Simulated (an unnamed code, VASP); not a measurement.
**Two plane-wave programs on CdSbAu2Cl6**

Contents of POSCAR:

```
CdSbAu2Cl6
1.0
    0.0000000000      5.0160300000      5.0160300000
    5.0160300000      0.0000000000      5.0160300000
    5.0160300000      5.0160300000      0.0000000000
Au Sb Cd Cl
2 1 1 6
Direct
    0.2500000000      0.2500000000      0.2500000000
    0.7500000000      0.7500000000      0.7500000000
    0.0000000000      0.0000000000      0.0000000000
    0.5000000000      0.5000000000      0.5000000000
    0.7537300000      0.2462700000      0.2462700000
    0.2462700000      0.7537300000      0.2462700000
    0.2462700000      0.7537300000      0.7537300000
    0.7537300000      0.2462700000      0.7537300000
    0.2462700000      0.2462700000      0.7537300000
    0.7537300000      0.7537300000      0.2462700000
```

Contents of INCAR.step1:

```
SYSTEM = CdSbAu2Cl6
PREC = Accurate
ENCUT = 400
EDIFF = 1E-5
ISMEAR = -1
SIGMA = 0.0294
LREAL = .False.
LASPH = .True.
NELM = 120
ALGO = Normal
ISIF = 2
LWAVE = .True.
LCHARG = .False.
NBANDS = 52
GGA = PE
GGA_COMPAT = .False.
```

Contents of INCAR.step2:

```
SYSTEM = CdSbAu2Cl6
PREC = Accurate
ENCUT = 400
EDIFF = 1E-6
ISMEAR = -1
SIGMA = 0.0294
LREAL = .False.
LASPH = .True.
NELM = 120
ALGO = Normal
ISIF = 2
LWAVE = .False.
LCHARG = .False.
GGA = PE
LHFCALC = .True.
HFSCREEN = 0.2079
PRECFOCK = Fast
NBANDS = 52
ISTART = 1
GGA_COMPAT = .False.
```

The input KPOINTS:

```
regular mesh
0
Gamma
  2 2 2
  0 0 0
```

Input for the unnamed code:

```yaml
crystal:
  lattice:
    - [0.0, 5.01603, 5.01603]
    - [5.01603, 0.0, 5.01603]
    - [5.01603, 5.01603, 0.0]
  atoms:
    - { symbol: Au, position: [0.25, 0.25, 0.25] }
    - { symbol: Au, position: [0.75, 0.75, 0.75] }
    - { symbol: Sb, position: [0.0, 0.0, 0.0] }
    - { symbol: Cd, position: [0.5, 0.5, 0.5] }
    - { symbol: Cl, position: [0.75373, 0.24627, 0.24627] }
    - { symbol: Cl, position: [0.24627, 0.75373, 0.24627] }
    - { symbol: Cl, position: [0.24627, 0.75373, 0.75373] }
    - { symbol: Cl, position: [0.75373, 0.24627, 0.75373] }
    - { symbol: Cl, position: [0.24627, 0.24627, 0.75373] }
    - { symbol: Cl, position: [0.75373, 0.75373, 0.24627] }
  symmetry: { tolerance: 0.0003 }
kpoints:
  mp_grid: { grid: [2, 2, 2], shift: [0, 0, 0] }
magnetization:
  spin_polarized: false
scf:
  occupations: { method: fermi_dirac, width: 0.0294 }
hamiltonian:
  pseudopotentials: { kind: paw }
  xc: hse06
basis:
  ecutwfc: 420
  fft_grid_basis: typed
output:
  forces: true
  stress: true
  eigenvalues: true
  bader: true
  populations: true
  elf: true
  write_potential: true
  volumetric_format: npy
  dos:
    e_range: [-12, 8]
    de: 0.05
    projected: { site_lists: { Au: [Au], Cd: [Cd], Cl: [Cl], Sb: [Sb] } }
    method: { smearing: { sigma: 0.1, scheme: gaussian } }
```

Alike in both runs: task single point; functional HSE06; k mesh 2 × 2 × 2; occupations fermi-dirac, width 0.0294 eV; no spin polarisation.

|  | VASP | unnamed code |
| --- | --- | --- |
| version | VASP 6.6.1 | unnamed code |
| potentials or method | VASP PAW PBE potentials, release 64 (Au, Sb, Cd, Cl) | PAW plane waves |
| plane-wave cutoff (eV) | 400 | 420 |
| valence electrons in the cell | 81 | 115 |

```csv
,VASP,unnamed code,unnamed code less VASP
pressure (GPa),5.7,6.1,+0.33
rms of the force components (eV/Å),0.439,0.492,+0.0529
```

Atom by atom the forces differ by 0.053 eV/Å (rms over components). The functional is the same, so the differences come from potentials, cutoffs and numerics. VASP's potentials hold 81 valence electrons a cell and the unnamed code's 115, so a difference there can come from the potentials and not from the codes. The unnamed code's warnings: filled band counts differ across k points, stress exchange threshold loose, stress scf threshold loose.

The k mesh is coarse, so the values compare programs but aren't converged. Spin-orbit coupling is off throughout.
